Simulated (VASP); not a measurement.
# Cd2I3 (P4/mmm) in VASP: notebook

Cd2I3 is run at these levels: PBE; tasks: single point.

Everything below comes from runs of VASP 6.6.1. Logs are shortened: lines on timing, memory, paths and dates and some standing lists are left out, and cuts for length are marked.

### 1 The cell of the first run

It takes space group P4/mmm (No. 123, tetragonal). The conventional cell has a = 5.910 Å, b = 5.910 Å, c = 6.120 Å, α = 90.00°, β = 90.00°, γ = 90.00°. Cd (site symmetry mmm) has 2 I at 2.96 Å within 3.9 Å. I (site symmetry 4/mmm) has 2 I at 3.06 Å within 4.0 Å. Within 5.5 Å of I (site symmetry 4/mmm) lie 12 I at 4.18 to 5.18 Å and 8 Cd at 4.25 Å. Within 3.9 Å of I (site symmetry 4/mmm) lie 4 Cd at 2.96 Å and 2 I at 3.06 Å.

The cell was generated, and may not be a known phase.

### 2 Single point, PBE

Input file INCAR:

```
SYSTEM = Cd2I3
PREC = Accurate
ENCUT = 520
EDIFF = 1E-6
ISMEAR = 0
SIGMA = 0.1
LREAL = .False.
LASPH = .True.
NELM = 60
ALGO = Normal
ISIF = 2
LWAVE = .False.
LCHARG = .False.
GGA = PE
NBANDS = 30
```

Input file KPOINTS:

```
regular mesh
0
Gamma
  4 4 4
  0 0 0
```

Input file POSCAR:

```
Cd2I3
1.0
    5.9100997300      0.0000000000      0.0000000000
    0.0000000000      5.9100997300      0.0000000000
    0.0000000000      0.0000000000      6.1199913900
Cd I
2 3
Direct
    0.0000000000      0.5000000000      0.0000000000
    0.5000000000      0.0000000000      0.0000000000
    0.0000000000      0.0000000000      0.5000000000
    0.5000000000      0.5000000000      0.5000000000
    0.0000000000      0.0000000000      0.0000000000
```

Potentials or basis: VASP PAW PBE potentials, release 64 (Cd, I).

Run with:

```sh
> cat potpaw_PBE.64/Cd/POTCAR potpaw_PBE.64/I/POTCAR > POTCAR
> mpirun -np 1 vasp_std > vasp.out
```

OUTCAR:

```text
SYSTEM = Cd2I3
   PREC = Accurate
   ENCUT = 520
   EDIFF = 1E-6
   ISMEAR = 0
   LREAL = .False.
   LASPH = .True.
   NELM = 60
   ISIF = 2
   GGA = PE

 ion  position               nearest neighbor table
   1  0.000  0.500  0.000-   5 2.96   5 2.96
   2  0.500  0.000  0.000-   5 2.96   5 2.96
   3  0.000  0.000  0.500-   5 3.06   5 3.06
   4  0.500  0.500  0.500-
   5  0.000  0.000  0.000-   1 2.96   2 2.96   1 2.96   2 2.96   3 3.06   3 3.06

  LATTYP: Found a simple tetragonal cell.
 ALAT       =     5.9100997300
 C/A-ratio  =     1.0355140640

  Lattice vectors:

 A1 = (   5.9100997300,   0.0000000000,   0.0000000000)
 A2 = (   0.0000000000,   5.9100997300,   0.0000000000)
 A3 = (   0.0000000000,   0.0000000000,   6.1199913900)

Analysis of symmetry for initial positions (statically):
=====================================================================
 Subroutine PRICEL returns:
 Original cell was already a primitive cell.

 Routine SETGRP: Setting up the symmetry group for a
 simple tetragonal supercell.

 Subroutine GETGRP returns: Found 16 space group operations
 (whereof 16 operations were pure point group operations)
 out of a pool of 16 trial point group operations.

The static configuration has the point symmetry D_4h.

Analysis of symmetry for dynamics (positions and initial velocities):
=====================================================================
 Subroutine PRICEL returns:
 Original cell was already a primitive cell.

 Routine SETGRP: Setting up the symmetry group for a
 simple tetragonal supercell.

 Subroutine GETGRP returns: Found 16 space group operations
 (whereof 16 operations were pure point group operations)
 out of a pool of 16 trial point group operations.

The dynamic configuration has the point symmetry D_4h.

 Subroutine INISYM returns: Found 16 space group operations
 (whereof 16 operations are pure point group operations),
 and found     1 'primitive' translations

----------------------------------------------------------------------------------------

                                     Primitive cell

  volume of cell :     213.7669

  direct lattice vectors                    reciprocal lattice vectors
     5.910099730  0.000000000  0.000000000     0.169201882  0.000000000  0.000000000
     0.000000000  5.910099730  0.000000000     0.000000000  0.169201882  0.000000000
     0.000000000  0.000000000  6.119991390     0.000000000  0.000000000  0.163398923

  length of vectors
     5.910099730  5.910099730  6.119991390     0.169201882  0.169201882  0.163398923

  position of ions in fractional coordinates (direct lattice)
     0.000000000  0.500000000  0.000000000
     0.500000000  0.000000000  0.000000000
     0.000000000  0.000000000  0.500000000
     0.500000000  0.500000000  0.500000000
     0.000000000  0.000000000  0.000000000

  ion indices of the primitive-cell ions
   primitive index   ion index
                 1           1
                 2           2
                 3           3
                 4           4
                 5           5

----------------------------------------------------------------------------------------

 KPOINTS: regular mesh

Automatic generation of k-mesh.
 Grid dimensions read from file:
 generate k-points for:    4    4    4

 Generating k-lattice:

  Cartesian coordinates                     Fractional coordinates (reciprocal lattice)
     0.042300471  0.000000000  0.000000000     0.250000000  0.000000000  0.000000000
     0.000000000  0.042300471  0.000000000     0.000000000  0.250000000  0.000000000
     0.000000000  0.000000000  0.040849731     0.000000000  0.000000000  0.250000000

  Length of vectors
     0.042300471  0.042300471  0.040849731

  Shift w.r.t. Gamma in fractional coordinates (k-lattice)
     0.000000000  0.000000000  0.000000000

 Subroutine IBZKPT returns following result:
 ===========================================

 Found     18 irreducible k-points:

 Following reciprocal coordinates:
            Coordinates               Weight
  0.000000  0.000000  0.000000      1.000000
  0.250000  0.000000  0.000000      4.000000
  0.500000  0.000000  0.000000      2.000000
  0.250000  0.250000  0.000000      4.000000
  0.500000  0.250000  0.000000      4.000000
  0.500000  0.500000  0.000000      1.000000
[... 10 lines left out ...]
  0.500000  0.250000  0.500000      4.000000
  0.500000  0.500000  0.500000      1.000000
   k-points           NKPTS =     18   k-points in BZ     NKDIM =     18   number of bands    NBANDS=     30
   number of dos      NEDOS =    301   number of ions     NIONS =      5
   total plane-waves  NPLWV = 110592
   dimension x,y,z NGX =    48 NGY =   48 NGZ =   48
   dimension x,y,z NGXF=    96 NGYF=   96 NGZF=   96
   ions per type =               2   3
   NGX,Y,Z   is equivalent  to a cutoff of  13.50, 13.50, 13.04 a.u.
   NGXF,Y,Z  is equivalent  to a cutoff of  27.00, 27.00, 26.08 a.u.
 SYSTEM =  Cd2I3
   PREC   = accura    normal or accurate (medium, high low for compatibility)
   ISTART =      0    job   : 0-new  1-cont  2-samecut
   ICHARG =      2    charge: 1-file 2-atom 10-const
   ISPIN  =      1    spin polarized calculation?
   LNONCOLLINEAR =      F non collinear calculations
   LSORBIT =      F    spin-orbit coupling
   LASPH  =      T    aspherical Exc in radial PAW
   ENCUT  =  520.0 eV  38.22 Ry    6.18 a.u.  10.99 10.99 11.38*2*pi/ulx,y,z
   NELM   =     60;   NELMIN=  2; NELMDL= -5     # of ELM steps
   EDIFF  = 0.1E-05   stopping-criterion for ELM
   LREAL  =      F    real-space projection
   EDIFFG = 0.1E-04   stopping-criterion for IOM
   NSW    =      0    number of steps for IOM
   IBRION =     -1    ionic relax: 0-MD 1-quasi-New 2-CG
   NFREE  =      0    steps in history (QN), initial steepest desc. (CG)
   ISIF   =      2    stress and relaxation
   ISYM   =      2    0-nonsym 1-usesym 2-fastsym
   POTIM  = 0.5000    time-step for ionic-motion
   TEBEG  =    0.0;   TEEND  =   0.0 temperature during run
   PSTRESS=    0.0 pullay stress
   NELECT =      45.0000    total number of electrons
   NUPDOWN=      -1.0000    fix difference up-down
   EMIN   =  10.00;   EMAX   =-10.00  energy-range for DOS
   EFERMI =   0.00;   METHOD = LEGACY
   ISMEAR =     0;   SIGMA  =   0.10  broadening in eV -4-tet -1-fermi 0-gaus
   EFERMI_NEDOS =   21; number of points for ismear=-14 and -15
   IALGO  =     38    algorithm
   IMIX   =      4    mixing-type and parameters
     AMIX     =   0.40;   BMIX     =  1.00
     AMIX_MAG =   1.60;   BMIX_MAG =  1.00
  volume/ion in A,a.u.               =      42.75       288.51
  Fermi-wavevector in a.u.,A,eV,Ry     =   0.973865  1.840338 12.903949  0.948413
  Thomas-Fermi vector in A             =   2.104279
   LORBIT       =      0    0 simple, 1 ext, 2 COOP (PROOUT), +10 PAW based schemes
   GGA     = PE    functional components
   LHFCALC =     F    Hartree Fock is set to
   AEXX    =    0.0000 exact exchange contribution
   IVDW    =     0    specifies the selected vdW correction
   LEPSILON=     F    determine dielectric tensor
   LRPA    =     F    only Hartree local field effects (RPA)
 non-spin polarized calculation
 Gauss-broadening in eV      SIGMA  =   0.10
  energy-cutoff  :      520.00
  volume of cell :      213.77
 maximum number of plane-waves:      5800
 NGX is ok and might be reduce to    48

 number of electron      45.0000001 magnetization

 Free energy of the ion-electron system (eV)
  ---------------------------------------------------
  ext. energy  EPLUGINS =         0.00000000
  ---------------------------------------------------
  free energy    TOTEN  =        -4.73362607 eV

  energy without entropy =       -4.69002680  energy(sigma->0) =       -4.71182644

 E-fermi :   1.3925     XC(G=0):  -7.8230

 val. band max:        1.3061518972   @ k =   0.2500   0.2500   0.2500
 cond. band min:       1.3971648934   @ k =   0.0000   0.0000   0.2500
 fundamental gap:      0.0910129962
 Fermi energy:         1.3925323491

 k-point     1 :       0.0000    0.0000    0.0000
  band No.  band energies     occupation
      1     -13.1744      2.00000
      2     -10.4186      2.00000
      3      -9.6023      2.00000
      4      -6.8702      2.00000
      5      -6.8538      2.00000
      6      -6.7616      2.00000
[... 22 lines left out ...]
     29       6.3403      0.00000
     30       6.3403      0.00000

 k-point     2 :       0.2500    0.0000    0.0000
  band No.  band energies     occupation
      1     -13.1422      2.00000
      2     -10.3935      2.00000
      3      -9.6204      2.00000
      4      -6.9789      2.00000
      5      -6.8529      2.00000
      6      -6.7827      2.00000
[... 22 lines left out ...]
     29       6.4513      0.00000
     30       7.6241      0.00000

 k-point     3 :       0.5000    0.0000    0.0000
  band No.  band energies     occupation
      1     -13.1091      2.00000
      2     -10.3667      2.00000
      3      -9.6393      2.00000
      4      -7.1573      2.00000
      5      -6.8130      2.00000
      6      -6.8039      2.00000
[... 22 lines left out ...]
     29       5.2469      0.00000
     30       6.5888      0.00000

 k-point     4 :       0.2500    0.2500    0.0000
  band No.  band energies     occupation
      1     -13.1098      2.00000
      2     -10.3740      2.00000
      3      -9.6266      2.00000
      4      -7.0262      2.00000
      5      -6.9251      2.00000
      6      -6.8170      2.00000
[... 418 lines left out ...]
     29       7.4170      0.00000
     30       7.7971      0.00000

 k-point    17 :       0.5000    0.2500    0.5000
  band No.  band energies     occupation
      1     -12.8578      2.00000
      2     -10.9551      2.00000
      3      -9.6285      2.00000
      4      -7.1747      2.00000
      5      -6.9942      2.00000
      6      -6.7908      2.00000
[... 22 lines left out ...]
     29       6.8281      0.00000
     30       7.3680      0.00000

 k-point    18 :       0.5000    0.5000    0.5000
  band No.  band energies     occupation
      1     -12.8183      2.00000
      2     -10.9528      2.00000
      3      -9.6245      2.00000
      4      -7.1932      2.00000
      5      -7.1932      2.00000
      6      -6.8026      2.00000
[... 22 lines left out ...]
     29       5.5832      0.00000
     30       7.6253      0.00000

------------------------ aborting loop because EDIFF is reached ----------------------------------------

  FORCE on cell =-STRESS in cart. coord.  units (eV):
  Direction    XX          YY          ZZ          XY          YZ          ZX
  --------------------------------------------------------------------------------------
  -------------------------------------------------------------------------------------
  Total        2.9896700      2.9896700     -1.4935272      0.0000000     -0.0000000      0.0000000
  in kB       22.4075001     22.4075001    -11.1939479      0.0000000     -0.0000000      0.0000000
  external PRESSURE =      11.2070174 kB  Pullay stress =       0.0000000 kB

 VOLUME and BASIS-vectors are now :
 -----------------------------------------------------------------------------
  energy-cutoff  :      520.00
  volume of cell :      213.77
      direct lattice vectors                 reciprocal lattice vectors
     5.910099730  0.000000000  0.000000000     0.169201882  0.000000000  0.000000000
     0.000000000  5.910099730  0.000000000     0.000000000  0.169201882  0.000000000
     0.000000000  0.000000000  6.119991390     0.000000000  0.000000000  0.163398923

 POSITION                                       TOTAL-FORCE (eV/Angst)
 -----------------------------------------------------------------------------------
      0.00000      2.95505      0.00000         0.000000      0.000000      0.000000
      2.95505      0.00000      0.00000         0.000000      0.000000      0.000000
      0.00000      0.00000      3.06000         0.000000      0.000000      0.000000
      2.95505      2.95505      3.06000         0.000000      0.000000      0.000000
      0.00000      0.00000      0.00000         0.000000      0.000000      0.000000
 -----------------------------------------------------------------------------------
    total drift:                                0.000000      0.000000      0.000000

  FREE ENERGIE OF THE ION-ELECTRON SYSTEM (eV)
  ---------------------------------------------------
  free  energy   TOTEN  =        -4.7336260725 eV

  energy  without entropy=       -4.6900267993  energy(sigma->0) =       -4.71182644
```

Wall time 57 s (1 thread of Intel Xeon 6975P-C (Granite Rapids), shared host); peak memory 0.36 GiB.

Results:

```yaml
Free_energy: -4.7336 eV
Pressure: 1.1 GPa
Band_gap_on_the_k_mesh: zero (an odd number of electrons rules out a gap without spin polarisation)
```

Caveat: spin-orbit coupling is left out, which moves the levels of the heavy elements; an odd number of electrons without spin polarisation forces a metal; a magnetic or distorted state may lie lower.

### 3 Single point, PBE

This run uses another cell than the first one, of 45.66 Å³/atom.

Input file INCAR:

```
PREC = Accurate
ENCUT = 520
EDIFF = 1E-6
ISMEAR = 0
SIGMA = 0.1
LREAL = F
LASPH = T
NELM = 80
ALGO = Normal
ISIF = 2
LWAVE = F
LCHARG = F
GGA = PE
NBANDS = 30
```

Input file KPOINTS:

```
regular mesh
0
Gamma
  4 4 4
```

POSCAR, as its differences from that of step 2:

```diff
@@ -2,5 +2,5 @@
 1.0
-    5.9100997300      0.0000000000      0.0000000000
-    0.0000000000      5.9100997300      0.0000000000
-    0.0000000000      0.0000000000      6.1199913900
+    6.2515213070      0.0000000000      0.0000000000
+    0.0000000000      6.2515213070      0.0000000000
+    0.0000000000      0.0000000000      5.8420286752
 Cd I
```

Potentials or basis: VASP PAW PBE potentials, release 64 (Cd, I).

Run with:

```sh
> cat potpaw_PBE.64/Cd/POTCAR potpaw_PBE.64/I/POTCAR > POTCAR
> mpirun -np 1 vasp_std > vasp.out
```

OUTCAR:

```text
PREC = Accurate
   ENCUT = 520
   EDIFF = 1E-6
   ISMEAR = 0
   LREAL = F
   LASPH = T
   NELM = 80
   ISIF = 2
   GGA = PE

 ion  position               nearest neighbor table
   1  0.000  0.500  0.000-   5 3.13   5 3.13
   2  0.500  0.000  0.000-   5 3.13   5 3.13
   3  0.000  0.000  0.500-   5 2.92   5 2.92
   4  0.500  0.500  0.500-
   5  0.000  0.000  0.000-   3 2.92   3 2.92   1 3.13   2 3.13   1 3.13   2 3.13

  LATTYP: Found a simple tetragonal cell.
 ALAT       =     6.2515213070
 C/A-ratio  =     0.9344971229

  Lattice vectors:

 A1 = (   6.2515213070,   0.0000000000,   0.0000000000)
 A2 = (   0.0000000000,   6.2515213070,   0.0000000000)
 A3 = (   0.0000000000,   0.0000000000,   5.8420286752)

Analysis of symmetry for initial positions (statically):
=====================================================================
 Subroutine PRICEL returns:
 Original cell was already a primitive cell.

 Routine SETGRP: Setting up the symmetry group for a
 simple tetragonal supercell.

[... 165 lines left out ...]

 E-fermi :   0.9567     XC(G=0):  -7.5394

 val. band max:        0.9250051518   @ k =   0.5000   0.2500   0.2500
 cond. band min:       1.0048942502   @ k =   0.2500   0.2500   0.0000
 fundamental gap:      0.0798890984
 Fermi energy:         0.9566810363

 k-point     1 :       0.0000    0.0000    0.0000
  band No.  band energies     occupation
      1     -13.8001      2.00000
      2     -10.9581      2.00000
      3      -9.9310      2.00000
      4      -6.9313      2.00000
      5      -6.9286      2.00000
      6      -6.8749      2.00000
[... 583 lines left out ...]
     29       5.3286      0.00000
     30       6.9830      0.00000

------------------------ aborting loop because EDIFF is reached ----------------------------------------

  FORCE on cell =-STRESS in cart. coord.  units (eV):
  Direction    XX          YY          ZZ          XY          YZ          ZX
  --------------------------------------------------------------------------------------
  -------------------------------------------------------------------------------------
  Total        0.4876011      0.4876011     -0.5868997      0.0000000      0.0000000      0.0000000
  in kB        3.4216862      3.4216862     -4.1185028      0.0000000      0.0000000      0.0000000
  external PRESSURE =       0.9082898 kB  Pullay stress =       0.0000000 kB

 VOLUME and BASIS-vectors are now :
 -----------------------------------------------------------------------------
  energy-cutoff  :      520.00
  volume of cell :      228.32
      direct lattice vectors                 reciprocal lattice vectors
     6.251521307  0.000000000  0.000000000     0.159961064  0.000000000  0.000000000
     0.000000000  6.251521307  0.000000000     0.000000000  0.159961064  0.000000000
     0.000000000  0.000000000  5.842028675     0.000000000  0.000000000  0.171173415

 POSITION                                       TOTAL-FORCE (eV/Angst)
 -----------------------------------------------------------------------------------
      0.00000      3.12576      0.00000         0.000000      0.000000      0.000000
      3.12576      0.00000      0.00000         0.000000      0.000000      0.000000
      0.00000      0.00000      2.92101         0.000000      0.000000      0.000000
      3.12576      3.12576      2.92101         0.000000      0.000000      0.000000
      0.00000      0.00000      0.00000         0.000000      0.000000      0.000000
 -----------------------------------------------------------------------------------
    total drift:                                0.000000      0.000000      0.000000

  FREE ENERGIE OF THE ION-ELECTRON SYSTEM (eV)
  ---------------------------------------------------
  free  energy   TOTEN  =        -5.0073011622 eV

  energy  without entropy=       -4.9873779357  energy(sigma->0) =       -4.99733955
```

stdout:

```text
POSCAR found type information on POSCAR CdI
 POSCAR found :  2 types and       5 ions
 scaLAPACK will be used
 LDA part: xc-table for (Slater+PW92), standard interpolation
 POSCAR, INCAR and KPOINTS ok, starting setup
 FFT: planning ... GRIDC
 FFT: planning ... GRID_SOFT
 FFT: planning ... GRID
 WAVECAR not read
 entering main loop
```

It took 57 s on 1 thread of Intel Xeon 6975P-C (Granite Rapids), shared host; peak memory 0.37 GiB.

Results:

- Free energy: -5.0073 eV
- Pressure: 0.1 GPa
- Band gap on the k mesh: zero (an odd number of electrons rules out a gap without spin polarisation)

Levels at points of the mesh, in eV from the Fermi level:
| k point | band 21 | band 22 | band 23 | band 24 | band 25 | band 26 |
| --- | --- | --- | --- | --- | --- | --- |
| (0.00, 0.00, 0.00) | -0.95 | -0.68 | -0.68 | 2.38 | 4.49 | 4.51 |
| (0.50, 0.00, 0.00) | -0.92 | -0.16 | 0.59 | 2.39 | 3.29 | 3.54 |
| (0.50, 0.50, 0.00) | -0.80 | 1.13 | 1.13 | 1.60 | 2.41 | 2.88 |
| (0.00, 0.00, 0.50) | -0.98 | -0.61 | -0.61 | -0.05 | 2.69 | 3.18 |
| (0.50, 0.00, 0.50) | -1.21 | -1.07 | -0.84 | 1.08 | 3.04 | 3.65 |
| (0.50, 0.50, 0.50) | -0.58 | -0.58 | 0.76 | 0.76 | 2.81 | 3.35 |

Caveat: spin-orbit coupling is left out, which moves the levels of the heavy elements; an odd number of electrons without spin polarisation forces a metal; a magnetic or distorted state may lie lower.

(Continued in part 2 of 2.)

The gap in the log of VASP goes by the Fermi energy; the results here count the filled bands.